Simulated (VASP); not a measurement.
Write the native input for VASP 6.6.1 that does the following.

```
Task                   : single point
Functional             : LDA
Potentials or basis    : VASP PAW LDA potentials, release 64 (Sn_d, O)
Cutoff                 : 600 eV
k mesh                 : 6 × 6 × 8
Occupations            : gaussian, width 0.02 eV
Spin                   : no spin polarisation
Dipole correction      : no
Further INCAR settings : ALGO = Normal; EDIFF = 1e-06; NBANDS = 35
```

The structure of SnO2 lies in POSCAR:

```
SnO2
1.0
    4.7201652081      0.0000000000      0.0000000000
    0.0000000000      4.7201652081      0.0000000000
    0.0000000000      0.0000000000      3.1887583095
Sn O
2 4
Direct
    0.0000000000      0.0000000000      0.0000000000
    0.5000000000      0.5000000000      0.5000000000
    0.3060745399      0.3060745399      0.0000000000
    0.6939254601      0.6939254601      0.0000000000
    0.1939254601      0.8060745399      0.5000000000
    0.8060745399      0.1939254601      0.5000000000
```

One way to write it, as run:

INCAR

```
SYSTEM = SnO2
ALGO = Normal ; EDIFF = 1E-6
ENCUT = 600 ; GGA = CA
GGA_COMPAT = .False. ; ISIF = 2
ISMEAR = 0 ; LASPH = .True.
LCHARG = .False. ; LREAL = .False.
LWAVE = .False. ; NBANDS = 35
NELM = 120 ; PREC = Accurate
SIGMA = 0.02
```

KPOINTS

```
k-points
0
Gamma
  6 6 8
  0 0 0
```

Potentials or basis: VASP PAW LDA potentials, release 64 (Sn_d, O).

Launch:

```bash
$ cat potpaw_LDA.64/Sn_d/POTCAR potpaw_LDA.64/O/POTCAR > POTCAR
$ mpirun -np 1 vasp_std > vasp.out
```

Results of the run:

The pressure is 1.2 GPa. The largest force is 0.026 eV/Å and the band gap on the k mesh is 1.21 eV.

Caveat: spin-orbit coupling is left out, which moves the levels of the heavy elements.

Wall time 2.4 min on 1 thread of Intel(R) Xeon(R) Processor (Emerald Rapids), with other jobs on the host, peak memory 0.25 GiB.
